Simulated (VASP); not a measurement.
# InP (F-43m) in VASP: a series of runs

The runs below take InP through single point, with LDA.

Everything below comes from runs of VASP 6.6.1. Logs are shortened: lines on timing, memory, paths and dates and some standing lists are left out, and cuts for length are marked.

## (1) The cell of the first run

Symmetry: F-43m, No. 216, cubic system. Conventional cell: a = 5.791 Å, b = 5.791 Å, c = 5.791 Å, α = 90.00°, β = 90.00°, γ = 90.00°. Within 3.3 Å of In (site symmetry -43m) lie 4 P at 2.51 Å. Within 3.3 Å of P (site symmetry -43m) lie 4 In at 2.51 Å.

## (2) Single point, LDA (24.27 Å³/atom)

Input file INCAR:

```
PREC = Accurate ; ENCUT = 500
EDIFF = 1E-6 ; ISMEAR = 0
SIGMA = 0.01 ; LREAL = F
LASPH = T ; NELM = 120
ALGO = Normal ; ISIF = 2
LWAVE = F ; LCHARG = F
GGA = CA ; NBANDS = 16
GGA_COMPAT = F
```

Input file KPOINTS:

```
Automatic mesh
0
Gamma
  10 10 10
```

Input file POSCAR:

```
InP
1.0
    0.0000000000      2.8953329753      2.8953329753
    2.8953329753      0.0000000000      2.8953329753
    2.8953329753      2.8953329753      0.0000000000
In P
1 1
Direct
    0.0000000000      0.0000000000      0.0000000000
    0.2500000000      0.2500000000      0.2500000000
```

Potentials or basis: VASP PAW LDA potentials, release 64 (In_d, P).

The run is started by

```sh
cat potpaw_LDA.64/In_d/POTCAR potpaw_LDA.64/P/POTCAR > POTCAR
mpirun -np 1 vasp_std > vasp.out
```

OUTCAR:

```text
PREC = Accurate
   ENCUT = 500
   EDIFF = 1E-6
   ISMEAR = 0
   LREAL = F
   LASPH = T
   NELM = 120
   ISIF = 2
   GGA = CA

 ion  position               nearest neighbor table
   1  0.000  0.000  0.000-   2 2.51   2 2.51   2 2.51   2 2.51
   2  0.250  0.250  0.250-   1 2.51   1 2.51   1 2.51   1 2.51

  LATTYP: Found a face centered cubic cell.
 ALAT       =     5.7906659506

  Lattice vectors:

 A1 = (   0.0000000000,   2.8953329753,   2.8953329753)
 A2 = (   2.8953329753,   0.0000000000,   2.8953329753)
 A3 = (   2.8953329753,   2.8953329753,   0.0000000000)

Analysis of symmetry for initial positions (statically):
=====================================================================
 Subroutine PRICEL returns:
 Original cell was already a primitive cell.

 Routine SETGRP: Setting up the symmetry group for a
 face centered cubic supercell.

 Subroutine GETGRP returns: Found 24 space group operations
 (whereof 24 operations were pure point group operations)
 out of a pool of 48 trial point group operations.

The static configuration has the point symmetry T_d .

Analysis of symmetry for dynamics (positions and initial velocities):
=====================================================================
 Subroutine PRICEL returns:
 Original cell was already a primitive cell.

 Routine SETGRP: Setting up the symmetry group for a
 face centered cubic supercell.

 Subroutine GETGRP returns: Found 24 space group operations
 (whereof 24 operations were pure point group operations)
 out of a pool of 48 trial point group operations.

The dynamic configuration has the point symmetry T_d .

 Subroutine INISYM returns: Found 24 space group operations
 (whereof 24 operations are pure point group operations),
 and found     1 'primitive' translations

----------------------------------------------------------------------------------------

                                     Primitive cell

  volume of cell :      48.5429

  direct lattice vectors                    reciprocal lattice vectors
     0.000000000  2.895332975  2.895332975    -0.172691709  0.172691709  0.172691709
     2.895332975  0.000000000  2.895332975     0.172691709 -0.172691709  0.172691709
     2.895332975  2.895332975  0.000000000     0.172691709  0.172691709 -0.172691709

  length of vectors
     4.094619161  4.094619161  4.094619161     0.299110814  0.299110814  0.299110814

  position of ions in fractional coordinates (direct lattice)
     0.000000000  0.000000000  0.000000000
     0.250000000  0.250000000  0.250000000

  ion indices of the primitive-cell ions
   primitive index   ion index
                 1           1
                 2           2

----------------------------------------------------------------------------------------

 KPOINTS: Automatic mesh

Automatic generation of k-mesh.
 Grid dimensions read from file:
 generate k-points for:   10   10   10

 Generating k-lattice:

  Cartesian coordinates                     Fractional coordinates (reciprocal lattice)
    -0.017269171  0.017269171  0.017269171     0.100000000  0.000000000  0.000000000
     0.017269171 -0.017269171  0.017269171     0.000000000  0.100000000  0.000000000
     0.017269171  0.017269171 -0.017269171     0.000000000  0.000000000  0.100000000

  Length of vectors
     0.029911081  0.029911081  0.029911081

  Shift w.r.t. Gamma in fractional coordinates (k-lattice)
     0.000000000  0.000000000  0.000000000

 Subroutine IBZKPT returns following result:
 ===========================================

 Found     47 irreducible k-points:

 Following reciprocal coordinates:
            Coordinates               Weight
  0.000000  0.000000  0.000000      1.000000
  0.100000  0.000000  0.000000      8.000000
  0.200000  0.000000  0.000000      8.000000
  0.300000  0.000000  0.000000      8.000000
  0.400000  0.000000  0.000000      8.000000
  0.500000  0.000000  0.000000      4.000000
[... 16 lines left out ...]
  0.300000  0.300000  0.000000      6.000000
  0.400000  0.300000  0.000000     24.000000
 [... further k-points ...]
   k-points           NKPTS =     47   k-points in BZ     NKDIM =     47   number of bands    NBANDS=     16
   number of dos      NEDOS =    301   number of ions     NIONS =      2
   total plane-waves  NPLWV =  27000
   dimension x,y,z NGX =    30 NGY =   30 NGZ =   30
   dimension x,y,z NGXF=    60 NGYF=   60 NGZF=   60
   ions per type =               1   1
   NGX,Y,Z   is equivalent  to a cutoff of  12.18, 12.18, 12.18 a.u.
   NGXF,Y,Z  is equivalent  to a cutoff of  24.36, 24.36, 24.36 a.u.
 SYSTEM =  unknown system
   PREC   = accura    normal or accurate (medium, high low for compatibility)
   ISTART =      0    job   : 0-new  1-cont  2-samecut
   ICHARG =      2    charge: 1-file 2-atom 10-const
   ISPIN  =      1    spin polarized calculation?
   LNONCOLLINEAR =      F non collinear calculations
   LSORBIT =      F    spin-orbit coupling
   LASPH  =      T    aspherical Exc in radial PAW
   ENCUT  =  500.0 eV  36.75 Ry    6.06 a.u.   7.47  7.47  7.47*2*pi/ulx,y,z
   NELM   =    120;   NELMIN=  2; NELMDL= -5     # of ELM steps
   EDIFF  = 0.1E-05   stopping-criterion for ELM
   LREAL  =      F    real-space projection
   EDIFFG = 0.1E-04   stopping-criterion for IOM
   NSW    =      0    number of steps for IOM
   IBRION =     -1    ionic relax: 0-MD 1-quasi-New 2-CG
   NFREE  =      0    steps in history (QN), initial steepest desc. (CG)
   ISIF   =      2    stress and relaxation
   ISYM   =      2    0-nonsym 1-usesym 2-fastsym
   POTIM  = 0.5000    time-step for ionic-motion
   TEBEG  =    0.0;   TEEND  =   0.0 temperature during run
   PSTRESS=    0.0 pullay stress
   NELECT =      18.0000    total number of electrons
   NUPDOWN=      -1.0000    fix difference up-down
   EMIN   =  10.00;   EMAX   =-10.00  energy-range for DOS
   EFERMI =   0.00;   METHOD = LEGACY
   ISMEAR =     0;   SIGMA  =   0.01  broadening in eV -4-tet -1-fermi 0-gaus
   EFERMI_NEDOS =   21; number of points for ismear=-14 and -15
   IALGO  =     38    algorithm
   IMIX   =      4    mixing-type and parameters
     AMIX     =   0.40;   BMIX     =  1.00
     AMIX_MAG =   1.60;   BMIX_MAG =  1.00
  volume/ion in A,a.u.               =      24.27       163.79
  Fermi-wavevector in a.u.,A,eV,Ry     =   1.176135  2.222573 18.820849  1.383293
  Thomas-Fermi vector in A             =   2.312504
   LORBIT       =      0    0 simple, 1 ext, 2 COOP (PROOUT), +10 PAW based schemes
   GGA     = CA    functional components
   LHFCALC =     F    Hartree Fock is set to
   AEXX    =    0.0000 exact exchange contribution
   IVDW    =     0    specifies the selected vdW correction
   LEPSILON=     F    determine dielectric tensor
   LRPA    =     F    only Hartree local field effects (RPA)
 non-spin polarized calculation
 Gauss-broadening in eV      SIGMA  =   0.01
  energy-cutoff  :      500.00
  volume of cell :       48.54
 maximum number of plane-waves:      1251
 NGX is ok and might be reduce to    30

 number of electron      18.0000008 magnetization

 Free energy of the ion-electron system (eV)
  ---------------------------------------------------
  ext. energy  EPLUGINS =         0.00000000
  ---------------------------------------------------
  free energy    TOTEN  =        -9.66978096 eV

  energy without entropy =       -9.66978096  energy(sigma->0) =       -9.66978096

 E-fermi :   5.5433     XC(G=0):  -9.7679

 val. band max:        5.4169433593   @ k =   0.0000   0.0000   0.0000
 cond. band min:       6.1239386862   @ k =   0.0000   0.0000   0.0000
 fundamental gap:      0.7069953269
 Fermi energy:         5.5432875900

 k-point     1 :       0.0000    0.0000    0.0000
  band No.  band energies     occupation
      1      -8.8512      2.00000
      2      -8.8512      2.00000
      3      -8.8512      2.00000
      4      -8.6772      2.00000
      5      -8.6772      2.00000
      6      -6.3841      2.00000
[... 8 lines left out ...]
     15      14.9263      0.00000
     16      14.9263      0.00000

 k-point     2 :       0.1000    0.0000    0.0000
  band No.  band energies     occupation
      1      -8.8659      2.00000
      2      -8.8456      2.00000
      3      -8.8456      2.00000
      4      -8.6772      2.00000
      5      -8.6772      2.00000
      6      -6.2614      2.00000
[... 8 lines left out ...]
     15      14.3799      0.00000
     16      14.4629      0.00000

 k-point     3 :       0.2000    0.0000    0.0000
  band No.  band energies     occupation
      1      -8.9024      2.00000
      2      -8.8320      2.00000
      3      -8.8320      2.00000
      4      -8.6761      2.00000
      5      -8.6761      2.00000
      6      -5.9083      2.00000
[... 8 lines left out ...]
     15      13.9323      0.00000
     16      14.6463      0.00000

 k-point     4 :       0.3000    0.0000    0.0000
  band No.  band energies     occupation
      1      -8.9445      2.00000
      2      -8.8180      2.00000
      3      -8.8180      2.00000
      4      -8.6716      2.00000
      5      -8.6716      2.00000
      6      -5.3761      2.00000
[... 8 lines left out ...]
     15      14.2333      0.00000
     16      14.2333      0.00000

 k-point     5 :       0.4000    0.0000    0.0000
  band No.  band energies     occupation
      1      -8.9767      2.00000
      2      -8.8094      2.00000
      3      -8.8094      2.00000
      4      -8.6650      2.00000
      5      -8.6650      2.00000
      6      -4.7983      2.00000
[... 8 lines left out ...]
     15      15.2320      0.00000
     16      15.2320      0.00000

 k-point     6 :       0.5000    0.0000    0.0000
  band No.  band energies     occupation
      1      -8.9886      2.00000
      2      -8.8069      2.00000
      3      -8.8069      2.00000
      4      -8.6617      2.00000
      5      -8.6617      2.00000
      6      -4.5070      2.00000
[... 8 lines left out ...]
     15      16.1057      0.00000
     16      16.1057      0.00000

 k-point     7 :       0.1000    0.1000    0.0000
  band No.  band energies     occupation
      1      -8.8765      2.00000
      2      -8.8403      2.00000
      3      -8.8403      2.00000
      4      -8.6818      2.00000
      5      -8.6733      2.00000
      6      -6.2209      2.00000
[... 8 lines left out ...]
     15      14.7264      0.00000
     16      15.0154      0.00000

 k-point     8 :       0.2000    0.1000    0.0000
  band No.  band energies     occupation
      1      -8.9065      2.00000
      2      -8.8289      2.00000
      3      -8.8264      2.00000
      4      -8.6856      2.00000
      5      -8.6695      2.00000
      6      -5.9453      2.00000
[... 8 lines left out ...]
     15      14.7715      0.00000
     16      15.4859      0.00000

 k-point     9 :       0.3000    0.1000    0.0000
  band No.  band energies     occupation
      1      -8.9429      2.00000
      2      -8.8171      2.00000
      3      -8.8114      2.00000
      4      -8.6853      2.00000
      5      -8.6648      2.00000
      6      -5.4705      2.00000
[... 8 lines left out ...]
     15      14.8629      0.00000
     16      15.1330      0.00000
[... 172 lines left out ...]
 k-point    19 :       0.5000    0.2000    0.0000
  band No.  band energies     occupation
      1      -9.0017      2.00000
      2      -8.7921      2.00000
      3      -8.7782      2.00000
      4      -8.6902      2.00000
      5      -8.6561      2.00000
      6      -4.3311      2.00000
[... 8 lines left out ...]
     15      16.1905      0.00000
     16      16.7814      0.00000

 k-point    20 :      -0.4000    0.2000    0.0000
  band No.  band energies     occupation
      1      -8.9983      2.00000
      2      -8.7957      2.00000
      3      -8.7812      2.00000
      4      -8.6790      2.00000
      5      -8.6656      2.00000
      6      -4.2451      2.00000
[... 8 lines left out ...]
     15      14.9033      0.00000
     16      16.5297      0.00000

 k-point    21 :      -0.3000    0.2000    0.0000
  band No.  band energies     occupation
      1      -8.9815      2.00000
      2      -8.8003      2.00000
      3      -8.7916      2.00000
      4      -8.6772      2.00000
      5      -8.6710      2.00000
      6      -4.6507      2.00000
[... 8 lines left out ...]
     15      15.6867      0.00000
     16      16.8593      0.00000

 k-point    22 :      -0.2000    0.2000    0.0000
  band No.  band energies     occupation
      1      -8.9555      2.00000
      2      -8.8084      2.00000
      3      -8.8072      2.00000
      4      -8.6831      2.00000
      5      -8.6680      2.00000
      6      -5.1973      2.00000
[... 8 lines left out ...]
     15      15.7062      0.00000
     16      16.7625      0.00000

 k-point    23 :       0.3000    0.3000    0.0000
  band No.  band energies     occupation
      1      -8.9986      2.00000
      2      -8.7741      2.00000
      3      -8.7741      2.00000
      4      -8.7152      2.00000
      5      -8.6506      2.00000
      6      -5.0451      2.00000
[... 8 lines left out ...]
     15      15.6515      0.00000
     16      18.3870      0.00000

 k-point    24 :       0.4000    0.3000    0.0000
  band No.  band energies     occupation
      1      -9.0203      2.00000
      2      -8.7638      2.00000
      3      -8.7597      2.00000
      4      -8.7195      2.00000
      5      -8.6465      2.00000
      6      -4.5883      2.00000
[... 8 lines left out ...]
     15      16.0794      0.00000
     16      18.2407      0.00000

 [... further k-points ...]

------------------------ aborting loop because EDIFF is reached ----------------------------------------

  FORCE on cell =-STRESS in cart. coord.  units (eV):
  Direction    XX          YY          ZZ          XY          YZ          ZX
  --------------------------------------------------------------------------------------
  -------------------------------------------------------------------------------------
  Total        0.4275363      0.4275363      0.4275363      0.0000000     -0.0000000      0.0000000
  in kB       14.1110089     14.1110089     14.1110089      0.0000000     -0.0000000      0.0000000
  external PRESSURE =      14.1110089 kB  Pullay stress =       0.0000000 kB

 VOLUME and BASIS-vectors are now :
 -----------------------------------------------------------------------------
  energy-cutoff  :      500.00
  volume of cell :       48.54
      direct lattice vectors                 reciprocal lattice vectors
     0.000000000  2.895332975  2.895332975    -0.172691709  0.172691709  0.172691709
     2.895332975  0.000000000  2.895332975     0.172691709 -0.172691709  0.172691709
     2.895332975  2.895332975  0.000000000     0.172691709  0.172691709 -0.172691709

 POSITION                                       TOTAL-FORCE (eV/Angst)
 -----------------------------------------------------------------------------------
      0.00000      0.00000      0.00000        -0.000000      0.000000      0.000000
      1.44767      1.44767      1.44767         0.000000     -0.000000     -0.000000
 -----------------------------------------------------------------------------------
    total drift:                               -0.000000     -0.000000     -0.000000

  FREE ENERGIE OF THE ION-ELECTRON SYSTEM (eV)
  ---------------------------------------------------
  free  energy   TOTEN  =        -9.6697809570 eV

  energy  without entropy=       -9.6697809570  energy(sigma->0) =       -9.66978096
```

Wall time 24 s (1 thread of Intel Xeon (Emerald Rapids), shared host); peak memory 0.17 GiB.

Results:

- Free energy: -9.6698 eV
- Pressure: 1.4 GPa
- Band gap on the k mesh: 0.71 eV

Caveat: semilocal functionals underestimate gaps, and a narrow one can read as zero; spin-orbit coupling is left out, which moves the levels of the heavy elements.

## (3) Single point, LDA (23.26 Å³/atom)

This run uses another cell than the first one, of 23.26 Å³/atom.

Input file INCAR:

```
PREC = Accurate
ENCUT = 500
EDIFF = 1E-6
ISMEAR = 0
SIGMA = 0.01
LREAL = F
LASPH = T
NELM = 120
ALGO = Normal
ISIF = 2
LWAVE = F
LCHARG = T
LELF = T
LVHAR = T
NBANDS = 16
GGA_COMPAT = F
```

Input file KPOINTS:

```
regular mesh
0
Gamma
  10 10 10
```

Input file POSCAR:

```
InP
1.0
    0.0000000000      2.8545482050      2.8545482050
    2.8545482050      0.0000000000      2.8545482050
    2.8545482050      2.8545482050      0.0000000000
In P
1 1
Direct
    0.0000000000      0.0000000000      0.0000000000
    0.2500000000      0.2500000000      0.2500000000
```

Potentials or basis: VASP PAW LDA potentials, release 64 (In_d, P).

The run is started by

```sh
cat potpaw_LDA.64/In_d/POTCAR potpaw_LDA.64/P/POTCAR > POTCAR
mpirun -np 1 vasp_std > vasp.out
```

Run time: 30 s. Hardware: 1 thread of Intel Xeon (Emerald Rapids), shared host; peak memory 0.17 GiB.

The run converged. Its results:

```
Free energy            : -9.6290 eV
Pressure               : 5.0 GPa
Band gap on the k mesh : 0.93 eV
```

Levels at points of the mesh, in eV from the valence-band top:
| k point | band 7 | band 8 | band 9 | band 10 | band 11 | band 12 |
| --- | --- | --- | --- | --- | --- | --- |
| (0.00, 0.00, 0.00) | 0.00 | 0.00 | 0.00 | 0.93 | 3.95 | 3.95 |
| (0.50, 0.00, 0.00) | -6.27 | -1.11 | -1.11 | 1.51 | 4.70 | 4.70 |
| (0.50, 0.50, 0.00) | -6.22 | -2.64 | -2.64 | 1.46 | 2.10 | 9.50 |

Caveat: the cell stands under pressure; spin-orbit coupling is left out, which moves the levels of the heavy elements.
